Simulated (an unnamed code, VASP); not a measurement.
# Os: VASP beside the unnamed code

```
Os
1.0
     2.10756    0.00000    0.00000
     0.00000    2.10756    0.00000
     0.00000    0.00000    6.29093
Os
1
Direct
  0.00000 0.00000 0.50000
```

Alike in both runs: task relaxation of cell and atoms; functional PBE; k mesh 8 × 8 × 4; occupations gaussian, width 0.1 eV; no spin polarisation.

```csv
,VASP,unnamed code
version,VASP 6.6.1,unnamed code
potentials or method,"VASP PAW PBE potentials, release 64 (Os_sv_GW), cutoff 560 eV","scalar-relativistic, plane waves, PAW"
valence electrons in the cell,16,16
```

VASP gave:

- gap on the k mesh at the Fermi level, each at its own relaxed structure (eV): none
- relaxed volume (Å³/atom): 16.89
- relaxed length of the cell vector where the two differ most in proportion (Å): 2.496

What did the unnamed code give for the same quantities?

gap on the k mesh at the Fermi level, each at its own relaxed structure (eV): none; relaxed volume (Å³/atom): 16.92; relaxed length of the cell vector where the two differ most in proportion (Å): 2.497.

A gap of «none» marks a metal or a gap that the smearing closes.

The k mesh is coarse, so the values compare programs but aren't converged. Neither program's run includes spin-orbit coupling. Noted on VASP's run: the volume moved by over 15 %.

Time and hardware:

|  | VASP | unnamed code |
| --- | --- | --- |
| wall time | not given | 59 s |
| run on | 1 core | 1 thread |
| processor | Intel Xeon Platinum 8488C (Sapphire Rapids) | Intel Xeon at 2.5 GHz (Skylake/Cascade Lake) |
| launch command | `mpirun -np 1 vasp_std > vasp.out` | `dft run input.yaml --threads 1 --pin off --max-ram 2560MiB --backend cpu --events-out ev --progress --plain --runs-dir out` |

Each time is that of a single run on a shared host, so it is rough. The unnamed code's time covers its whole relaxation, of 22 steps. The unnamed code was a development build.
